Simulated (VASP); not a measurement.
Here is a VASP 6.6.1 calculation.

The input INCAR:

```
PREC = Accurate
ENCUT = 520
EDIFF = 1E-8
ISMEAR = -1
SIGMA = 0.02
LREAL = Auto
LASPH = True
NELM = 60
ALGO = Normal
ISIF = 2
LWAVE = False
LCHARG = False
GGA = PE
LEFG = True
NBANDS = 101
```

Contents of KPOINTS:

```
Automatic mesh
0
Gamma
  4 4 4
```

The input POSCAR:

```
Na3Ca3InP4
1.0
    9.3580000000      0.0000000000      0.0000000000
   -4.6790000000      8.1042657286      0.0000000000
    0.0000000000      0.0000000000      7.1477000000
Na Ca In P
6 6 2 8
Direct
    0.1437000000      0.8563000000      0.0708000000
    0.2874000000      0.1437000000      0.5708000000
    0.1437000000      0.2874000000      0.0708000000
    0.8563000000      0.1437000000      0.5708000000
    0.7126000000      0.8563000000      0.0708000000
    0.8563000000      0.7126000000      0.5708000000
    0.5269800000      0.4730200000      0.2375000000
    0.0539600000      0.5269800000      0.7375000000
    0.5269800000      0.0539600000      0.2375000000
    0.4730200000      0.5269800000      0.7375000000
    0.9460400000      0.4730200000      0.2375000000
    0.4730200000      0.9460400000      0.7375000000
    0.3333333333      0.6666666667      0.3602200000
    0.6666666667      0.3333333333      0.8602200000
    0.1846800000      0.8153200000      0.4745000000
    0.3693600000      0.1846800000      0.9745000000
    0.1846800000      0.3693600000      0.4745000000
    0.8153200000      0.1846800000      0.9745000000
    0.6306400000      0.8153200000      0.4745000000
    0.8153200000      0.6306400000      0.9745000000
    0.3333333333      0.6666666667      0.0000000000
    0.6666666667      0.3333333333      0.5000000000
```

Potentials or basis: VASP PAW PBE potentials, release 64 (Na_pv, Ca_sv, In_d, P).

Command:

```bash
$ cat potpaw_PBE.64/Na_pv/POTCAR potpaw_PBE.64/Ca_sv/POTCAR potpaw_PBE.64/In_d/POTCAR potpaw_PBE.64/P/POTCAR > POTCAR
$ mpirun -np 1 vasp_std > vasp.out
```

Question: Estimate the band gap on the k mesh.

Answer: 1.11 eV.

Question: Predict the pressure.

Answer: 0.3 GPa.

Question: Predict the largest force.

Answer: 0.389 eV/Å.

Electric field gradients, principal values (V/Å²):
```csv
atom,least,middle,greatest (by size)
1 Na,0.568,10.483,-11.050
2 Na,0.568,10.486,-11.054
3 Na,0.568,10.486,-11.054
4 Na,0.568,10.483,-11.050
5 Na,0.568,10.486,-11.054
6 Na,0.568,10.486,-11.054
7 Ca,-0.910,-7.462,8.372
8 Ca,-0.909,-7.462,8.372
9 Ca,-0.909,-7.462,8.372
10 Ca,-0.910,-7.462,8.372
11 Ca,-0.909,-7.462,8.372
12 Ca,-0.909,-7.462,8.372
13 In,-21.887,-21.889,43.776
14 In,-21.887,-21.889,43.776
15 P,-13.046,-30.859,43.905
16 P,-13.046,-30.859,43.905
17 P,-13.046,-30.859,43.905
18 P,-13.046,-30.859,43.905
19 P,-13.046,-30.859,43.905
20 P,-13.046,-30.859,43.905
21 P,-13.266,-13.266,26.533
22 P,-13.266,-13.266,26.533
```

Caveat: without QUAD_EFG the Cq values of the log hold for a quadrupole moment of 1 mb, not for the nuclei; spin-orbit coupling is left out, which moves the levels of the heavy elements. A k mesh can miss the band edges.

Timing: the VASP run behind this (22 atoms in its input) took 25 min of wall time on one MPI rank of Intel Xeon (Emerald Rapids). The host was shared, so the time is rough.
